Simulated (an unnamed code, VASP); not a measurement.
# SnO2: VASP beside the unnamed code

```
Sn O
1.0
     3.17794    0.00000    0.00000
    -1.58897    2.75218    0.00000
     0.00000    0.00000   10.11343
Sn O
2 4
Direct
  0.00000 0.00000 0.50000
  0.00000 0.00000 0.00000
  0.66667 0.33333 0.40037
  0.66667 0.33333 0.09963
  0.33333 0.66667 0.59963
  0.33333 0.66667 0.90037
```

Alike in both runs: task single point; functional PBEsol; dispersion D3(BJ); k mesh 12 × 12 × 4; occupations gaussian, width 0.05 eV; no spin polarisation.

|  | VASP | unnamed code |
| --- | --- | --- |
| version | VASP 6.6.1 | unnamed code |
| potentials or method | VASP PAW PBE potentials, release 64 (Sn_d, O) | scalar-relativistic, plane waves, PAW |
| plane-wave cutoff (eV) | 520 | 520 |
| valence electrons in the cell | 52 | 52 |

VASP gave:

- gap on the k mesh at the Fermi level (eV): 2.14
- least direct gap on the mesh (eV): 2.55
- pressure (GPa): 0.7
- traceless stress, the component that is largest in VASP (GPa): -0.41
- rms of the force components (eV/Å): 0.030

What did the unnamed code give for the same quantities?

gap on the k mesh at the Fermi level (eV): 2.16; least direct gap on the mesh (eV): 2.56; pressure (GPa): 0.0; traceless stress, the component that is largest in VASP (GPa): 0.00; rms of the force components (eV/Å): 0.000.

VASP's potentials were made for PBE, not for PBEsol, and the unnamed code warns of the same on its side. Atom by atom the forces differ by 0.030 eV/Å (rms over components).

Run times:

|  | VASP | unnamed code |
| --- | --- | --- |
| wall time | not given | 12 s |
| run on | 1 core | 2 threads |
| processor | AMD EPYC 9R45 (Zen 5) | Arm Neoverse N1 |
| launch command | `mpirun -np 1 vasp_std > vasp.out` | `dft run input.yaml --threads 2 --pin off --max-ram 4096MiB --backend cpu --events-out ev --progress --plain --runs-dir out` |

Each run was timed once on a host shared with other jobs, which can slow it. A run may also have computed things that aren't shown. The unnamed code was a development build. These times show the scale of the cost.
